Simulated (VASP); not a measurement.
**BeGa15HN16 (a cell with a defect): single point with PBE**

System: BeGa15HN16 (a cell with a defect).

```xyz
33
Lattice="6.4372 0.0000 0.0000 -3.2186 5.5748 0.0000 0.0000 0.0000 10.4871" Properties=species:S:1:pos:R:3 pbc="T T T"
Ga    1.6643    0.9483    2.5272
Ga   -0.0587    1.9378    5.2920
Ga    1.6915    0.9729    7.7992
Ga    0.0132    1.8844   10.4572
Ga    0.0249    3.7286    2.6016
Ga   -1.6003    4.5583    5.2916
Ga    0.0503    3.7458    7.8824
Ga   -1.6021    4.6748   10.4577
Ga    4.8329    0.9625    2.6609
Ga    4.8589    0.9599    7.8363
Ga    3.2377    1.8908   10.4578
Ga    3.2386    3.6961    2.6595
Ga    1.6077    4.6696    5.2475
Ga    3.2525    3.7212    7.8354
Ga    1.6323    4.6855   10.4931
N     1.2608    0.7233    4.4707
N     0.0146    1.8711    1.9725
N     1.6331    0.9642    9.8179
N     0.0466    1.8932    7.2438
N     0.0062    3.7454    4.5960
N    -1.5969    4.6415    1.9707
N     0.0237    3.7554    9.8628
N    -1.5636    4.6651    7.2396
N     4.7099    1.0135    4.6716
N     3.2522    1.8767    1.9610
N     4.8404    0.9627    9.8332
N     3.2830    1.9023    7.0961
N     3.1841    3.5904    4.6631
N     1.6456    4.6733    2.0145
N     3.2285    3.7480    9.8333
N     1.6484    4.6745    7.2354
Be    3.5320    2.0481    5.3650
H     0.4036    0.2473    4.1107
```

* Program: VASP 6.6.1
* Task: single point
* Functional: PBE
* Potentials or basis: VASP PAW PBE potentials, release 64 (Ga_d, N, Be, H)
* Cutoff: 520 eV
* k mesh: 1 × 1 × 1, shifted
* Occupations: gaussian, width 0.01 eV
* Spin: collinear spin
* Fixed moment: 1 μB

```json
{
  "Largest force": "0.292 eV/Å",
  "Net moment": "1.00 μB per cell",
  "Site moments": "Ga +0.00, +0.01 (each value once); N +0.03, +0.05, +0.04, +0.06 (each value once); Be +0.00; H -0.00 μB",
  "Valence electrons inside the program's atomic spheres": "Ga 11.81, 11.75, 11.78, 11.82, 11.80, 11.76, 11.77, 11.74 (each value once); N 3.79, 3.69, 3.71, 3.70 (each value once); Be 1.07; H 0.71"
}
```

Forces in eV/Å, atoms in the order of the input:
```
Ga  -0.096  0.024 -0.025
Ga   0.014  0.013 -0.037
Ga  -0.010  0.029 -0.041
Ga   0.024  0.012  0.053
Ga  -0.061  0.023 -0.044
Ga  -0.018 -0.076 -0.026
Ga  -0.059  0.046  0.008
Ga   0.022 -0.022  0.022
Ga  -0.048  0.032 -0.001
Ga  -0.171  0.065 -0.033
Ga   0.023  0.027 -0.027
Ga  -0.018  0.069 -0.006
Ga   0.004  0.011  0.005
Ga  -0.045  0.018 -0.005
Ga   0.044 -0.015  0.017
N   -0.064  0.180 -0.044
N    0.012  0.003 -0.028
N    0.024 -0.025  0.011
N    0.013  0.017 -0.023
N    0.043 -0.133  0.028
N    0.011  0.015 -0.019
N    0.029 -0.043 -0.017
N    0.031  0.017  0.062
N    0.008 -0.013 -0.099
N   -0.013 -0.028  0.037
N    0.050 -0.048 -0.004
N    0.071 -0.074  0.006
N    0.275 -0.090  0.037
N   -0.017 -0.027  0.007
N    0.022 -0.032  0.009
N    0.004 -0.005  0.014
Be  -0.126  0.028  0.147
H    0.024  0.003  0.016
```

It took 21 min on 1 thread of Intel(R) Xeon(R) Platinum 8488C (Sapphire Rapids), with other jobs on the host, peak memory 0.88 GiB.

Caveat: the k points lie up to 0.56 Å⁻¹ apart; the cell carries a net charge on a neutralising background, which shifts energy and pressure; the total moment is fixed, so each spin has its own Fermi level and the state may be an excited one.
